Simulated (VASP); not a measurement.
# SnO (P4/nmm) in VASP: notebook, part 2 of 2

VASP 6.6.1. The steps go on from the part before.

**3. Single point, PBE (17.11 Å³/atom)**

This run uses another cell than the first one, of 17.11 Å³/atom.

INCAR reads:

```
SYSTEM = SnO
PREC     = Accurate       ! precision mode
ENCUT    = 520            ! plane-wave cutoff, eV
EDIFF    = 1E-6           ! SCF threshold, eV
ISMEAR   = -1             ! smearing method
SIGMA    = 0.05           ! smearing width, eV
LREAL    = .FALSE.        ! projectors in reciprocal space
LASPH    = .TRUE.         ! aspherical terms in the spheres
NELM     = 80             ! most SCF steps
ALGO     = Normal         ! electronic algorithm
ISIF     = 2              ! what is computed and relaxed
LWAVE    = .FALSE.        ! write WAVECAR
LCHARG   = .FALSE.        ! write CHGCAR
GGA      = PE             ! functional
NBANDS   = 28             ! bands
```

KPOINTS reads:

```
regular mesh
0
G
  12 12 10
  0 0 0
```

POSCAR reads:

```
SnO
1.0
    3.7731052721      0.0000000000      0.0000000000
    0.0000000000      3.7731052721      0.0000000000
    0.0000000000      0.0000000000      4.8083104305
Sn O
2 2
Direct
    0.5000000000      0.0000000000      0.2453720926
    0.0000000000      0.5000000000      0.7546279074
    0.0000000000      0.0000000000      0.0000000000
    0.5000000000      0.5000000000      0.0000000000
```

Potentials or basis: VASP PAW PBE potentials, release 64 (Sn_d, O).

Launch:

```sh
$ cat potpaw_PBE.64/Sn_d/POTCAR potpaw_PBE.64/O/POTCAR > POTCAR
$ mpirun -np 1 vasp_std > vasp.out
```

It took 5.6 min on 1 thread of AMD EPYC (Zen 3), shared host; peak memory 0.34 GiB.

Results (log left out):

* Free energy: -22.6443 eV
* Pressure: 4.5 GPa
* Largest force: 0.085 eV/Å
* Band gap on the k mesh: zero (bands 20 and 21 overlap by 0.29 eV)

Forces on the atoms (eV/Å):
```
Sn   0.000  0.000  0.085
Sn   0.000  0.000 -0.085
O    0.000  0.000  0.000
O    0.000  0.000  0.000
```

Stress tensor (GPa, compression positive):
```
5.44 0.00 0.00
0.00 5.44 0.00
0.00 0.00 2.57
```

Levels at points of the mesh, in eV from the Fermi level:
```tsv
k point	band 18	band 19	band 20	band 21	band 22	band 23
(0.00, 0.00, 0.00)	-3.18	-3.18	0.02	2.20	4.42	4.42
(0.50, 0.00, 0.00)	-4.90	-3.00	-3.00	3.13	3.13	5.77
(0.50, 0.50, 0.00)	-2.53	-2.10	-2.10	-0.27	-0.27	4.26
(0.00, 0.00, 0.50)	-3.20	-3.11	-2.51	1.83	2.70	2.70
(0.50, 0.00, 0.50)	-4.86	-1.94	-1.94	2.51	2.51	5.26
(0.50, 0.50, 0.50)	-2.94	-2.53	-2.53	2.05	2.05	4.03
```

Caveat: the cell stands under pressure; semilocal functionals underestimate gaps, and a narrow one can read as zero; spin-orbit coupling is left out, which moves the levels of the heavy elements.

**4. Single point, PBE (z stretched by -2 %, then relaxed in part)**

INCAR reads:

```
SYSTEM = SnO
PREC = Accurate
ENCUT = 520
EDIFF = 1E-6
ISMEAR = -1
SIGMA = 0.05
LREAL = .False.
LASPH = .True.
NELM = 60
ALGO = Normal
ISIF = 2
LWAVE = .False.
LCHARG = .False.
GGA = PE
NBANDS = 28
```

KPOINTS reads:

```
regular mesh
0
Gamma
  12 12 10
  0 0 0
```

POSCAR reads:

```
SnO
1.0
    3.7986000000      0.0000000000      0.0000000000
    0.0000000000      3.7986000000      0.0000000000
    0.0000000000      0.0000000000      4.7439840000
Sn O
2 2
Direct
    0.5000000000      0.0000000000      0.2464058342
    0.0000000000      0.5000000000      0.7535941658
    0.0000000000      0.0000000000      0.0000000000
    0.5000000000      0.5000000000      0.0000000000
```

Launch:

```sh
$ cat potpaw_PBE.64/Sn_d/POTCAR potpaw_PBE.64/O/POTCAR > POTCAR
$ mpirun -np 1 vasp_std > vasp.out
```

Wall time 5.2 min (1 thread of AMD EPYC (Zen 3), shared host); peak memory 0.33 GiB.

It converged, with:

```
Free energy            : -22.6573 eV
Pressure               : 3.9 GPa
Largest force          : 0.084 eV/Å
Band gap on the k mesh : zero (bands 20 and 21 overlap by 0.22 eV)
```

Forces in eV/Å, atoms in the order of the input:
```
Sn   0.000  0.000  0.084
Sn   0.000  0.000 -0.084
O    0.000  0.000  0.000
O    0.000  0.000  0.000
```

Stress tensor (GPa, compression positive):
```
4.37 0.00 0.00
0.00 4.37 0.00
0.00 0.00 2.98
```

Levels at points of the mesh, in eV from the Fermi level:
```
           k point  band 16  band 17  band 18  band 19  band 20  band 21  band 22  band 23  band 24  band 25
(0.00, 0.00, 0.00)    -6.31    -3.54    -3.18    -3.18    -0.02     2.19     4.40     4.40     4.67     5.81
(0.50, 0.00, 0.00)    -5.06    -4.87    -4.87    -2.91    -2.91     3.23     3.23     5.74     5.74     6.19
(0.50, 0.50, 0.00)    -5.18    -2.52    -2.52    -2.02    -2.02    -0.23    -0.23     4.38     4.38     7.41
(0.00, 0.00, 0.50)    -3.63    -3.20    -3.20    -3.02    -2.35     1.74     2.66     2.66     3.55     7.94
(0.50, 0.00, 0.50)    -5.56    -4.82    -4.82    -1.86    -1.86     2.62     2.62     5.20     5.20     6.78
(0.50, 0.50, 0.50)    -5.73    -2.92    -2.92    -2.53    -2.53     2.13     2.13     4.18     4.18     5.61
```

Caveat: the cell differs from its parent crystal (z stretched by -2 %, then relaxed in part); the cell stands under pressure; semilocal functionals underestimate gaps, and a narrow one can read as zero; spin-orbit coupling is left out, which moves the levels of the heavy elements.

**5. Single point, PBE (16.41 Å³/atom)**

This run uses another cell than the first one, of 16.41 Å³/atom.

INCAR reads:

```
PREC = Accurate ; ENCUT = 520
EDIFF = 1E-6 ; ISMEAR = -1
SIGMA = 0.05 ; LREAL = F
LASPH = T ; NELM = 100
ALGO = Normal ; ISIF = 2
LWAVE = F ; LCHARG = F
GGA = PE ; NBANDS = 28
```

KPOINTS reads:

```
Automatic mesh
0
Gamma
  12 12 10
```

POSCAR reads:

```
SnO
1.0
    3.7210557926      0.0000000000      0.0000000000
    0.0000000000      3.7210557926      0.0000000000
    0.0000000000      0.0000000000      4.7419804351
Sn O
2 2
Direct
    0.5000000000      0.0000000000      0.2519098403
    0.0000000000      0.5000000000      0.7480901597
    0.0000000000      0.0000000000      0.0000000000
    0.5000000000      0.5000000000      0.0000000000
```

Potentials or basis: VASP PAW PBE potentials, release 64 (Sn_d, O).

Launch:

```sh
$ cat potpaw_PBE.64/Sn_d/POTCAR potpaw_PBE.64/O/POTCAR > POTCAR
$ mpirun -np 1 vasp_std > vasp.out
```

OUTCAR:

```text
PREC = Accurate
   ENCUT = 520
   EDIFF = 1E-6
   ISMEAR = -1
   LREAL = F
   LASPH = T
   NELM = 100
   ISIF = 2
   GGA = PE

 ion  position               nearest neighbor table
   1  0.500  0.000  0.252-   3 2.21   4 2.21   4 2.21   3 2.21   2 3.53   2 3.53   2 3.53   2 3.53
                             2 3.55   2 3.55   2 3.55   2 3.55
   2  0.000  0.500  0.748-   3 2.21   4 2.21   3 2.21   4 2.21   1 3.53   1 3.53   1 3.53   1 3.53
                             1 3.55   1 3.55   1 3.55   1 3.55
   3  0.000  0.000  0.000-   1 2.21   2 2.21   2 2.21   1 2.21
   4  0.500  0.500  0.000-   1 2.21   2 2.21   1 2.21   2 2.21

  LATTYP: Found a simple tetragonal cell.
 ALAT       =     3.7210557926
 C/A-ratio  =     1.2743642395

  Lattice vectors:

 A1 = (   3.7210557926,   0.0000000000,   0.0000000000)
 A2 = (   0.0000000000,   3.7210557926,   0.0000000000)
 A3 = (   0.0000000000,   0.0000000000,   4.7419804351)

Analysis of symmetry for initial positions (statically):
=====================================================================
 Subroutine PRICEL returns:
 Original cell was already a primitive cell.

 Routine SETGRP: Setting up the symmetry group for a
[... 169 lines left out ...]
  ---------------------------------------------------
  free energy    TOTEN  =       -22.54793108 eV

  energy without entropy =      -22.54483877  energy(sigma->0) =      -22.54638492

 E-fermi :   8.0751     XC(G=0): -10.6322

 val. band max:        8.0634026227   @ k =   0.4167   0.4167   0.1000
 cond. band min:       8.0932056090   @ k =   0.5000   0.4167   0.1000
 fundamental gap:      0.0298029863
 Fermi energy:         8.0750549599

 k-point     1 :       0.0000    0.0000    0.0000
  band No.  band energies     occupation
      1     -14.1615      2.00000
      2     -13.7190      2.00000
      3     -13.7131      2.00000
      4     -13.7131      2.00000
      5     -13.6649      2.00000
      6     -13.6551      2.00000
[... 733 lines left out ...]
     27      15.9856      0.00000
     28      16.2069      0.00000

 [... further k-points ...]
[... 5 lines left out ...]
  --------------------------------------------------------------------------------------
  -------------------------------------------------------------------------------------
  Total        3.5038158      3.5038158      1.5297651      0.0000000      0.0000000      0.0000000
  in kB       85.4987421     85.4987421     37.3287285      0.0000000      0.0000000      0.0000000
  external PRESSURE =      69.4420709 kB  Pullay stress =       0.0000000 kB

 VOLUME and BASIS-vectors are now :
 -----------------------------------------------------------------------------
  energy-cutoff  :      520.00
  volume of cell :       65.66
      direct lattice vectors                 reciprocal lattice vectors
     3.721055793  0.000000000  0.000000000     0.268740932  0.000000000  0.000000000
     0.000000000  3.721055793  0.000000000     0.000000000  0.268740932  0.000000000
     0.000000000  0.000000000  4.741980435     0.000000000  0.000000000  0.210882355

 POSITION                                       TOTAL-FORCE (eV/Angst)
 -----------------------------------------------------------------------------------
      1.86053      0.00000      1.19455         0.000000      0.000000      0.087093
      0.00000      1.86053      3.54743        -0.000000      0.000000     -0.087093
      0.00000      0.00000      0.00000         0.000000      0.000000      0.000000
      1.86053      1.86053      0.00000         0.000000     -0.000000      0.000000
 -----------------------------------------------------------------------------------
    total drift:                                0.000000      0.000000     -0.000000

  FREE ENERGIE OF THE ION-ELECTRON SYSTEM (eV)
  ---------------------------------------------------
  free  energy   TOTEN  =       -22.5479310778 eV

  energy  without entropy=      -22.5448387678  energy(sigma->0) =      -22.54638492
```

Run time: 4.2 min. Hardware: 1 thread of Oxide Virtual Turin-like, shared host; peak memory 0.32 GiB.

Results:

- Free energy: -22.5479 eV
- Pressure: 6.9 GPa
- Largest force: 0.087 eV/Å
- Band gap on the k mesh: zero (bands 20 and 21 overlap by 0.70 eV)

Forces on the atoms (eV/Å):
```
Sn   0.000  0.000  0.087
Sn   0.000  0.000 -0.087
O    0.000  0.000  0.000
O    0.000  0.000  0.000
```

Stress tensor (GPa, compression positive):
```
8.55 0.00 0.00
0.00 8.55 0.00
0.00 0.00 3.73
```

Caveat: the cell stands under pressure; semilocal functionals underestimate gaps, and a narrow one can read as zero; spin-orbit coupling is left out, which moves the levels of the heavy elements.

**6. Summary**

| cell | gap on the mesh (eV) | pressure (GPa) | largest force (eV/Å) |
| --- | --- | --- | --- |
| a = 3.799, b = 3.799, c = 4.696 Å, 4 atoms, atomic positions A | none | 4.2 | 0.08 |
| a = 3.773, b = 3.773, c = 4.808 Å, 4 atoms, atomic positions B | none | 4.5 | 0.08 |
| a = 3.799, b = 3.799, c = 4.744 Å, 4 atoms, atomic positions C | none | 3.9 | 0.08 |
| a = 3.721, b = 3.721, c = 4.742 Å, 4 atoms, atomic positions D | none | 6.9 | 0.09 |

Alike in all rows: task single point; level PBE; potentials or basis VASP PAW PBE potentials, release 64 (Sn_d, O); no spin polarisation; k mesh 12 × 12 × 10; cutoff (eV) 520; smearing fermi-dirac 0.05 eV.

Caveats: the cell stands under pressure; semilocal functionals underestimate gaps, and a narrow one can read as zero; spin-orbit coupling is left out, which moves the levels of the heavy elements.

Absolute energies hang on the potentials; compare differences alone.

The gap in the log of VASP goes by the Fermi energy; the results here count the filled bands.